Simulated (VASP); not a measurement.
# Al3BiO3 (Pm-3m) in VASP: a series of runs, part 2 of 2

VASP 6.6.1. Earlier steps stand in the parts before.

## (4) Relaxation of cell and atoms, PBE

This run uses another cell than the first one, of 16.93 Å³/atom.

Contents of INCAR:

```
PREC = Accurate
ENCUT = 600
EDIFF = 1E-7
ISMEAR = 0
SIGMA = 0.15
LREAL = False
LASPH = True
NELM = 120
ALGO = Normal
ISIF = 3
LWAVE = False
LCHARG = False
GGA = PE
IBRION = 2
NSW = 36
EDIFFG = -0.08
GGA_COMPAT = False
NELMIN = 4
```

Contents of KPOINTS:

```
Automatic mesh
0
Gamma
  3 3 3
```

Contents of POSCAR:

```
Al3BiO3
1.0
    4.9120507000      0.0000000000      0.0000000000
    0.0000000000      4.9120507000      0.0000000000
    0.0000000000      0.0000000000      4.9120507000
Al Bi O
3 1 3
Direct
    0.0000000000      0.5000000000      0.5000000000
    0.5000000000      0.0000000000      0.5000000000
    0.5000000000      0.5000000000      0.0000000000
    0.0000000000      0.0000000000      0.0000000000
    0.5000000000      0.0000000000      0.0000000000
    0.0000000000      0.5000000000      0.0000000000
    0.0000000000      0.0000000000      0.5000000000
```

Potentials or basis: VASP PAW PBE potentials, release 64 (Al, Bi_d, O).

Command:

```bash
cat potpaw_PBE.64/Al/POTCAR potpaw_PBE.64/Bi_d/POTCAR potpaw_PBE.64/O/POTCAR > POTCAR
mpirun -np 1 vasp_std > vasp.out
```

OUTCAR:

```text
PREC = Accurate
   ENCUT = 600
   EDIFF = 1E-7
   ISMEAR = 0
   LREAL = False
   LASPH = True
   NELM = 120
   ISIF = 3
   GGA = PE
   IBRION = 2
   NSW = 36
   EDIFFG = -0.08
   NELMIN = 4

 ion  position               nearest neighbor table
   1  0.000  0.500  0.500-   6 2.46   7 2.46   6 2.46   7 2.46   4 3.47   4 3.47   4 3.47   4 3.47

   2  0.500  0.000  0.500-   5 2.46   7 2.46   5 2.46   7 2.46   4 3.47   4 3.47   4 3.47   4 3.47

   3  0.500  0.500  0.000-   5 2.46   6 2.46   5 2.46   6 2.46   4 3.47   4 3.47   4 3.47   4 3.47

   4  0.000  0.000  0.000-   5 2.46   6 2.46   7 2.46   7 2.46   6 2.46   5 2.46   1 3.47   2 3.47
                             1 3.47   1 3.47   3 3.47   2 3.47   1 3.47   2 3.47   3 3.47   3 3.47
   5  0.500  0.000  0.000-   2 2.46   3 2.46   4 2.46   2 2.46   3 2.46   4 2.46
   6  0.000  0.500  0.000-   1 2.46   3 2.46   4 2.46   1 2.46   4 2.46   3 2.46
   7  0.000  0.000  0.500-   1 2.46   2 2.46   4 2.46   4 2.46   1 2.46   2 2.46

  LATTYP: Found a simple cubic cell.
 ALAT       =     4.9120507000
[... 178 lines left out ...]
 fundamental gap:      0.3763090382
 Fermi energy:         6.1088677457

 k-point     1 :       0.0000    0.0000    0.0000
  band No.  band energies     occupation
      1     -17.8741      2.00000
      2     -17.8741      2.00000
      3     -17.7917      2.00000
      4     -17.7917      2.00000
      5     -17.7917      2.00000
      6     -13.2374      2.00000
[... 182 lines left out ...]
--------------------------------------- Ionic step        3  -------------------------------------------

 number of electron      42.0000019 magnetization

 Free energy of the ion-electron system (eV)
  ---------------------------------------------------
  ext. energy  EPLUGINS =         0.00000000
  ---------------------------------------------------
  free energy    TOTEN  =       -34.11254739 eV

  energy without entropy =      -34.08666827  energy(sigma->0) =      -34.09960783

 E-fermi :   7.2103     XC(G=0): -10.2947

 val. band max:        7.0883286496   @ k =   0.3333   0.3333   0.3333
 cond. band min:       7.6733425646   @ k =   0.3333   0.0000   0.0000
 fundamental gap:      0.5850139150
 Fermi energy:         7.2103403998

 k-point     1 :       0.0000    0.0000    0.0000
  band No.  band energies     occupation
      1     -16.8844      2.00000
      2     -16.8844      2.00000
      3     -16.7195      2.00000
      4     -16.7195      2.00000
      5     -16.7195      2.00000
      6     -12.9543      2.00000
[... 135 lines left out ...]
  FREE ENERGIE OF THE ION-ELECTRON SYSTEM (eV)
  ---------------------------------------------------
  free  energy   TOTEN  =       -34.1125473921 eV

  energy  without entropy=      -34.0866682691  energy(sigma->0) =      -34.09960783

 reached required accuracy - stopping structural energy minimisation
```

CONTCAR:

```text
Al3BiO3
   1.00000000000000
     4.7676995536112541   -0.0000000000000000   -0.0000000000000000
    -0.0000000000000000    4.7676995536112541   -0.0000000000000000
     0.0000000000000000    0.0000000000000000    4.7676995536112541
  Al              Bi              O
     3     1     3
Direct
     0.0000000000000000    0.5000000000000000    0.5000000000000000
     0.5000000000000000    0.0000000000000000    0.5000000000000000
     0.5000000000000000    0.5000000000000000    0.0000000000000000
     0.0000000000000000    0.0000000000000000    0.0000000000000000
     0.5000000000000000    0.0000000000000000    0.0000000000000000
     0.0000000000000000    0.5000000000000000    0.0000000000000000
     0.0000000000000000    0.0000000000000000    0.5000000000000000

  0.00000000E+00  0.00000000E+00  0.00000000E+00
  0.00000000E+00  0.00000000E+00  0.00000000E+00
  0.00000000E+00  0.00000000E+00  0.00000000E+00
  0.00000000E+00  0.00000000E+00  0.00000000E+00
  0.00000000E+00  0.00000000E+00  0.00000000E+00
  0.00000000E+00  0.00000000E+00  0.00000000E+00
  0.00000000E+00  0.00000000E+00  0.00000000E+00
```

Wall time 50 s (1 thread of Intel Xeon 8481C, shared host); peak memory 0.25 GiB.

What came out:

```
Free energy                           : -34.1125 eV
Relaxed volume                        : 15.48 Å³/atom
Relaxed cell                          : a = 4.768 Å, b = 4.768 Å, c = 4.768 Å, α = 90.00°, β = 90.00°, γ = 90.00°
Space group after relaxing (to 0.1 Å) : Pm-3m (No. 221)
Energy gained by relaxing             : 35.6 meV/atom
Ionic steps                           : 3
Pressure after relaxing               : 0.0 GPa
Band gap on the k mesh                : zero (bands 21 and 22 overlap by 0.58 eV)
```

The path:
| step | energy change (eV) | largest force (eV/Å) | pressure (GPa) | volume (Å³) |
| --- | --- | --- | --- | --- |
| 1 | 0.0000 | 0.0000 | -7.26 | 118.52 |
| 2 | -0.2300 | 0.0000 | 2.51 | 105.85 |
| 3 | -0.2495 | 0.0000 | 0.02 | 108.37 |

Final structure:
```cif
data_structure
_symmetry_space_group_name_H-M 'P 1'
_symmetry_Int_Tables_number 1
_cell_length_a 4.7677
_cell_length_b 4.7677
_cell_length_c 4.7677
_cell_angle_alpha 90.000
_cell_angle_beta 90.000
_cell_angle_gamma 90.000
_cell_volume 108.37
loop_
_atom_site_label
_atom_site_type_symbol
_atom_site_fract_x
_atom_site_fract_y
_atom_site_fract_z
_atom_site_occupancy
Al1 Al 0.00000 0.50000 0.50000 1
Al2 Al 0.50000 0.00000 0.50000 1
Al3 Al 0.50000 0.50000 0.00000 1
Bi1 Bi 0.00000 0.00000 0.00000 1
O1 O 0.50000 0.00000 0.00000 1
O2 O 0.00000 0.50000 0.00000 1
O3 O 0.00000 0.00000 0.50000 1
```

Caveat: the k points lie up to 0.44 Å⁻¹ apart in the final cell, too coarse for converged energies and pressures of a metal; spin-orbit coupling is left out, which moves the levels of the heavy elements.

## (5) Relaxation of cell and atoms, PBE

This run uses another cell than the first one, of 14.91 Å³/atom.

Contents of INCAR:

```
PREC = Accurate ; ENCUT = 600
EDIFF = 1E-7 ; ISMEAR = 0
SIGMA = 0.15 ; LREAL = F
LASPH = T ; NELM = 120
ALGO = Normal ; ISIF = 3
LWAVE = F ; LCHARG = F
GGA = PE ; IBRION = 2
NSW = 36 ; EDIFFG = -0.08
GGA_COMPAT = F ; NELMIN = 4
```

KPOINTS is that of step 4.

Contents of POSCAR:

```
Al3BiO3
1.0
    4.7086772100      0.0000000000      0.0000000000
    0.0000000000      4.7086772100      0.0000000000
    0.0000000000      0.0000000000      4.7086772100
Al Bi O
3 1 3
Direct
    0.5000000000      0.0000000000      0.0000000000
    0.0000000000      0.5000000000      0.0000000000
    0.0000000000      0.0000000000      0.5000000000
    0.0000000000      0.0000000000      0.0000000000
    0.0000000000      0.5000000000      0.5000000000
    0.5000000000      0.0000000000      0.5000000000
    0.5000000000      0.5000000000      0.0000000000
```

Potentials or basis: VASP PAW PBE potentials, release 64 (Al, Bi_d, O).

Command:

```bash
cat potpaw_PBE.64/Al/POTCAR potpaw_PBE.64/Bi_d/POTCAR potpaw_PBE.64/O/POTCAR > POTCAR
mpirun -np 1 vasp_std > vasp.out
```

OUTCAR:

```text
PREC = Accurate
   ENCUT = 600
   EDIFF = 1E-7
   ISMEAR = 0
   LREAL = F
   LASPH = T
   NELM = 120
   ISIF = 3
   GGA = PE
   IBRION = 2
   NSW = 36
   EDIFFG = -0.08
   NELMIN = 4

 ion  position               nearest neighbor table
   1  0.500  0.000  0.000-   4 2.35   6 2.35   7 2.35   6 2.35   7 2.35   4 2.35   3 3.33   2 3.33
                             2 3.33   2 3.33   3 3.33   3 3.33   3 3.33   2 3.33
   2  0.000  0.500  0.000-   4 2.35   5 2.35   7 2.35   5 2.35   4 2.35   7 2.35   3 3.33   1 3.33
                             3 3.33   1 3.33   3 3.33   1 3.33   3 3.33   1 3.33
   3  0.000  0.000  0.500-   4 2.35   5 2.35   6 2.35   4 2.35   5 2.35   6 2.35   2 3.33   2 3.33
                             2 3.33   1 3.33   2 3.33   1 3.33   1 3.33   1 3.33
   4  0.000  0.000  0.000-   1 2.35   2 2.35   3 2.35   3 2.35   2 2.35   1 2.35
   5  0.000  0.500  0.500-   2 2.35   3 2.35   2 2.35   3 2.35
   6  0.500  0.000  0.500-   1 2.35   3 2.35   1 2.35   3 2.35
   7  0.500  0.500  0.000-   1 2.35   2 2.35   1 2.35   2 2.35

[... 181 lines left out ...]
 Fermi energy:         5.3983682933

 k-point     1 :       0.0000    0.0000    0.0000
  band No.  band energies     occupation
      1     -18.2739      2.00000
      2     -18.2739      2.00000
      3     -17.9579      2.00000
      4     -17.9579      2.00000
      5     -17.9579      2.00000
      6     -11.3469      2.00000
[... 182 lines left out ...]
--------------------------------------- Ionic step        3  -------------------------------------------

 number of electron      41.9999993 magnetization

 Free energy of the ion-electron system (eV)
  ---------------------------------------------------
  ext. energy  EPLUGINS =         0.00000000
  ---------------------------------------------------
  free energy    TOTEN  =       -30.67304079 eV

  energy without entropy =      -30.64270854  energy(sigma->0) =      -30.65787467

 E-fermi :   4.7678     XC(G=0):  -9.8076

 val. band max:        4.6230204245   @ k =   0.3333   0.3333   0.0000
 cond. band min:       5.9230034087   @ k =   0.3333   0.0000   0.0000
 fundamental gap:      1.2999829842
 Fermi energy:         4.7677523865

 k-point     1 :       0.0000    0.0000    0.0000
  band No.  band energies     occupation
      1     -18.8198      2.00000
      2     -18.8198      2.00000
      3     -18.5513      2.00000
      4     -18.5513      2.00000
      5     -18.5513      2.00000
      6     -11.7070      2.00000
[... 135 lines left out ...]
  FREE ENERGIE OF THE ION-ELECTRON SYSTEM (eV)
  ---------------------------------------------------
  free  energy   TOTEN  =       -30.6730407852 eV

  energy  without entropy=      -30.6427085449  energy(sigma->0) =      -30.65787467

 reached required accuracy - stopping structural energy minimisation
```

CONTCAR:

```text
Al3BiO3
   1.00000000000000
     4.8223221027045504   -0.0000000000000000    0.0000000000000000
    -0.0000000000000000    4.8223221027045504   -0.0000000000000000
     0.0000000000000000   -0.0000000000000000    4.8223221027045504
  Al              Bi              O
     3     1     3
Direct
     0.5000000000000000    0.0000000000000000    0.0000000000000000
     0.0000000000000000    0.5000000000000000    0.0000000000000000
     0.0000000000000000    0.0000000000000000    0.5000000000000000
     0.0000000000000000    0.0000000000000000    0.0000000000000000
     0.0000000000000000    0.5000000000000000    0.5000000000000000
     0.5000000000000000    0.0000000000000000    0.5000000000000000
     0.5000000000000000    0.5000000000000000    0.0000000000000000

  0.00000000E+00  0.00000000E+00  0.00000000E+00
  0.00000000E+00  0.00000000E+00  0.00000000E+00
  0.00000000E+00  0.00000000E+00  0.00000000E+00
  0.00000000E+00  0.00000000E+00  0.00000000E+00
  0.00000000E+00  0.00000000E+00  0.00000000E+00
  0.00000000E+00  0.00000000E+00  0.00000000E+00
  0.00000000E+00  0.00000000E+00  0.00000000E+00
```

Wall time 46 s (1 thread of Intel Xeon 8481C, shared host); peak memory 0.25 GiB.

Results:

```yaml
Free_energy: -30.6730 eV
Relaxed_volume: 16.02 Å³/atom
Relaxed_cell: a = 4.822 Å, b = 4.822 Å, c = 4.822 Å, α = 90.00°, β = 90.00°, γ = 90.00°
Space_group_after_relaxing_to_0.1_Å: Pm-3m (No. 221)
Energy_gained_by_relaxing: 24.5 meV/atom
Ionic_steps: 3
Pressure_after_relaxing: 0.0 GPa
Band_gap_on_the_k_mesh: zero (bands 21 and 22 overlap by 0.07 eV)
```

Step by step:
```tsv
step	energy change (eV)	largest force (eV/Å)	pressure (GPa)	volume (Å³)
1	0.0000	0.0000	7.57	104.40
2	-0.1465	0.0000	-2.38	115.41
3	-0.1714	0.0000	0.02	112.14
```

Final structure:
```cif
data_structure
_symmetry_space_group_name_H-M 'P 1'
_symmetry_Int_Tables_number 1
_cell_length_a 4.8223
_cell_length_b 4.8223
_cell_length_c 4.8223
_cell_angle_alpha 90.000
_cell_angle_beta 90.000
_cell_angle_gamma 90.000
_cell_volume 112.14
loop_
_atom_site_label
_atom_site_type_symbol
_atom_site_fract_x
_atom_site_fract_y
_atom_site_fract_z
_atom_site_occupancy
Al1 Al 0.50000 0.00000 0.00000 1
Al2 Al 0.00000 0.50000 0.00000 1
Al3 Al 0.00000 0.00000 0.50000 1
Bi1 Bi 0.00000 0.00000 0.00000 1
O1 O 0.00000 0.50000 0.50000 1
O2 O 0.50000 0.00000 0.50000 1
O3 O 0.50000 0.50000 0.00000 1
```

Caveat: the k points lie up to 0.43 Å⁻¹ apart in the final cell; spin-orbit coupling is left out, which moves the levels of the heavy elements.

## (6) Overview

```csv
task,cell,gap on the mesh (eV),pressure (GPa),relaxed volume (Å³/atom)
single point,"a = 4.771 Å, 7 atoms, atomic positions A",none,-0.2,-
single point,"a = 4.824 Å, 7 atoms, atomic positions B",none,-0.1,-
relaxation of cell and atoms,"relaxed from a = 4.912 Å, 7 atoms, atomic positions A",none,0.0,15.48
relaxation of cell and atoms,"relaxed from a = 4.709 Å, 7 atoms, atomic positions B",none,0.0,16.02
```

Alike in all rows: level PBE; potentials or basis VASP PAW PBE potentials, release 64 (Al, Bi_d, O); no spin polarisation; k mesh 3 × 3 × 3; cutoff (eV) 600; smearing gaussian 0.15 eV.

Caveats: all runs use coarse meshes; spin-orbit coupling is left out, which moves the levels of the heavy elements.

Total energies depend on the potentials used, so only differences within one code and one set of settings carry meaning.

The gap in the log of VASP goes by the Fermi energy; the results here count the filled bands.